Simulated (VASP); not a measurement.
Write the native input for VASP 6.6.1 that does the following.

```
Task                   : single point
Functional             : PBE
Potentials or basis    : VASP PAW PBE potentials, release 64 (Pt, Se)
Cutoff                 : 500 eV
k mesh                 : 6 × 6 × 4
Occupations            : gaussian, width 0.05 eV
Spin                   : no spin polarisation
Dipole correction      : no
Further INCAR settings : ALGO = Normal; EDIFF = 1e-06; NBANDS = 18
```

The structure of PtSe2 lies in POSCAR:

```
PtSe2
1.0
    3.7782797787      0.0000000000      0.0000000000
   -1.8891398894      3.2720862710      0.0000000000
    0.0000000000      0.0000000000      4.9176010102
Pt Se
1 2
Direct
    0.0000000000      0.0000000000      0.0000000000
    0.3333333333      0.6666666667      0.2607934265
    0.6666666667      0.3333333333      0.7392065735
```

One way to write it, as run:

INCAR

```
SYSTEM = PtSe2
  PREC = Accurate
  ENCUT = 500
  EDIFF = 1E-6
  ISMEAR = 0
  SIGMA = 0.05
  LREAL = .False.
  LASPH = .True.
  NELM = 120
  ALGO = Normal
  ISIF = 2
  LWAVE = .False.
  LCHARG = .False.
  GGA = PE
  NBANDS = 18
  GGA_COMPAT = .False.
```

KPOINTS

```
regular mesh
0
Gamma
  6 6 4
  0 0 0
```

Potentials or basis: VASP PAW PBE potentials, release 64 (Pt, Se).

Command:

```bash
$ cat potpaw_PBE.64/Pt/POTCAR potpaw_PBE.64/Se/POTCAR > POTCAR
$ mpirun -np 1 vasp_std > vasp.out
```

Results of the run:

```yaml
Pressure: 2.7 GPa
Largest_force: 0.028 eV/Å
Band_gap_on_the_k_mesh: zero (bands 11 and 12 overlap by 0.68 eV)
```

Caveat: spin-orbit coupling is left out, which moves the levels of the heavy elements.

Run time: 25 s on 1 thread of Intel Xeon 8481C, with other jobs on the host, peak memory 0.18 GiB.
